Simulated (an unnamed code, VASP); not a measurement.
## YWF3: VASP beside the unnamed code

```
Y W F
1.0
     4.06360    0.00000    0.00000
     0.00000    4.06360    0.00000
     0.00000    0.00000    4.06360
Y W F
1 1 3
Direct
  0.00000 0.00000 0.00000
  0.50000 0.50000 0.50000
  0.50000 0.50000 0.00000
  0.00000 0.50000 0.50000
  0.50000 0.00000 0.50000
```

Change from the starting cell: species swapped into the NaWO3 type (Pm-3m, No. 221).

Alike in both runs: task relaxation of cell and atoms; functional PBE; k mesh 4 × 4 × 4; occupations gaussian, width 0.1 eV; no spin polarisation.

|  | VASP | unnamed code |
| --- | --- | --- |
| version | VASP 6.6.1 | unnamed code |
| potentials or method | VASP PAW PBE potentials, release 64 (Y_sv, W_sv, F), cutoff 600 eV | scalar-relativistic, plane waves, PAW |
| valence electrons in the cell | 46 | 46 |

```csv
,VASP,unnamed code,unnamed code less VASP
"gap on the k mesh at the Fermi level, each at its own relaxed structure (eV)",none,none,-
relaxed volume (Å³/atom),15.87,15.79,-0.076
relaxed cell length with the largest relative difference (Å),4.297,4.290,-0.0068
```

A gap of «none» marks a metal or a gap that the smearing closes.

The k mesh is coarse, so the values compare programs but aren't converged. Spin-orbit coupling is off throughout. Noted on VASP's run: the volume moved by over 15 %.

Cost of the runs:

|  | VASP | unnamed code |
| --- | --- | --- |
| wall time | not given | 8.7 s |
| run on | 1 core | 1 thread |
| processor | AMD EPYC 9R45 (Zen 5) | Arm Neoverse V2 |
| launch command | `mpirun -np 1 vasp_std > vasp.out` | `dft run input.yaml --threads 1 --pin off --max-ram 2048MiB --backend cpu --events-out ev --progress --plain --runs-dir out` |

Each time is that of a single run on a shared host, so it is rough. The unnamed code's time covers its whole relaxation, of 6 steps. The unnamed code was a development build. These times show the scale of the cost.
